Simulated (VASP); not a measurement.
Here is a VASP 6.6.1 calculation.

File INCAR:

```
SYSTEM = Mg
PREC     = Accurate       ! precision mode
ENCUT    = 520            ! plane-wave cutoff, eV
EDIFF    = 1E-6           ! SCF threshold, eV
ISMEAR   = 0              ! smearing method
SIGMA    = 0.1            ! smearing width, eV
LREAL    = .FALSE.        ! projectors in reciprocal space
LASPH    = .TRUE.         ! aspherical terms in the spheres
NELM     = 120            ! most SCF steps
ALGO     = Normal         ! electronic algorithm
ISIF     = 2              ! what is computed and relaxed
LWAVE    = .FALSE.        ! write WAVECAR
LCHARG   = .TRUE.         ! write CHGCAR
GGA      = PE             ! functional
LELF     = .TRUE.         ! ELF
LVHAR    = .TRUE.       
NBANDS   = 27             ! bands
GGA_COMPAT= .FALSE.
```

File KPOINTS:

```
regular mesh
0
G
  4 6 6
  0 0 0
```

POSCAR

```
Mg
1.0
   10.3764831400      0.0000000000      0.0000000000
    0.0000000000      3.1789549997      5.4322119281
    0.0000000000     -3.1789549997      5.4322119281
Mg
14
Direct
    0.0000000000      0.1662361200      0.1662361200
    0.0000000000      0.6664980800      0.6664980800
    0.5000000000      0.1660416300      0.6668254700
    0.0000000000      0.1667286800      0.6670693800
    0.5000000000      0.6668254700      0.1660416300
    0.0000000000      0.6670693800      0.1667286800
    0.2517245400      0.3352317000      0.8332498000
    0.7482754600      0.3352317000      0.8332498000
    0.2517245400      0.8332498000      0.3352317000
    0.7482754600      0.8332498000      0.3352317000
    0.2497004100      0.3328424600      0.3328424600
    0.7502995900      0.3328424600      0.3328424600
    0.2504621900      0.8321236300      0.8321236300
    0.7495378100      0.8321236300      0.8321236300
```

Potentials or basis: VASP PAW PBE potentials, release 64 (Mg).

Launch:

```bash
$ cat potpaw_PBE.64/Mg/POTCAR > POTCAR
$ mpirun -np 1 vasp_std > vasp.out
```

**Question.** Predict the band gap on the k mesh.

**Answer.** Zero (bands 14 and 15 overlap by 0.85 eV).

**Question.** What does it give for the pressure?

**Answer.** -0.4 GPa.

Forces in eV/Å, atoms in the order of the input:
```
Mg   0.000  0.000 -0.038
Mg   0.000  0.000 -0.044
Mg   0.000  0.011 -0.143
Mg   0.000  0.001  0.015
Mg   0.000 -0.011 -0.143
Mg   0.000 -0.001  0.015
Mg   0.063 -0.030  0.069
Mg  -0.063 -0.030  0.069
Mg   0.063  0.030  0.069
Mg  -0.063  0.030  0.069
Mg   0.087  0.000 -0.003
Mg  -0.087  0.000 -0.003
Mg   0.070  0.000  0.033
Mg  -0.070  0.000  0.033
```

Cost: the PBE single point behind this (14 atoms in its input) took 19 min on one MPI rank of Intel Xeon 8259CL. The host was shared, so the time is rough.
